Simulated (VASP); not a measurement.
Set up this calculation in VASP 6.6.1, as the native input.

```yaml
Task: single point
Functional: PBEsol
Potentials_or_basis: VASP PAW PBE potentials, release 64 (Mg)
Cutoff: 520 eV
k_mesh: 10 × 10 × 3
Occupations: fermi-dirac, width 0.05 eV
Spin: no spin polarisation
Dipole_correction: no
Further_INCAR_settings: ALGO = Fast; EDIFF = 1e-06; NBANDS = 12
```

The structure of Mg lies in POSCAR:

```
Mg
1.0
    3.2186313040      0.0000000000      0.0000000000
   -1.6093156520      2.7874164746      0.0000000000
    0.0000000000      0.0000000000     10.4546520822
Mg
4
Direct
    0.6666666667      0.3333333333      0.7500000000
    0.0000000000      0.0000000000      0.5000000000
    0.3333333333      0.6666666667      0.2500000000
    0.0000000000      0.0000000000      0.0000000000
```

These files were run (other wordings do the same):

INCAR

```
SYSTEM = Mg
PREC = Accurate ; ENCUT = 520
EDIFF = 1E-6 ; ISMEAR = -1
SIGMA = 0.05 ; LREAL = .FALSE.
LASPH = .TRUE. ; NELM = 80
ALGO = Fast ; ISIF = 2
LWAVE = .FALSE. ; LCHARG = .TRUE.
GGA = PS ; LELF = .TRUE.
LVHAR = .TRUE. ; NBANDS = 12
```

KPOINTS

```
Automatic mesh
0
G
  10 10 3
  0 0 0
```

Potentials or basis: VASP PAW PBE potentials, release 64 (Mg).

Command:

```bash
$ cat potpaw_PBE.64/Mg/POTCAR > POTCAR
$ mpirun -np 1 vasp_std > vasp.out
```

It gave:

```
Pressure               : -1.2 GPa
Band gap on the k mesh : zero (bands 4 and 5 overlap by 1.89 eV)
```

Caveat: the PAW data sets were made with another functional, which shifts forces and pressure a little.

Run time: 20 s on 1 thread of AMD EPYC 7R13 Processor (Zen 3), with other jobs on the host, peak memory 0.17 GiB.
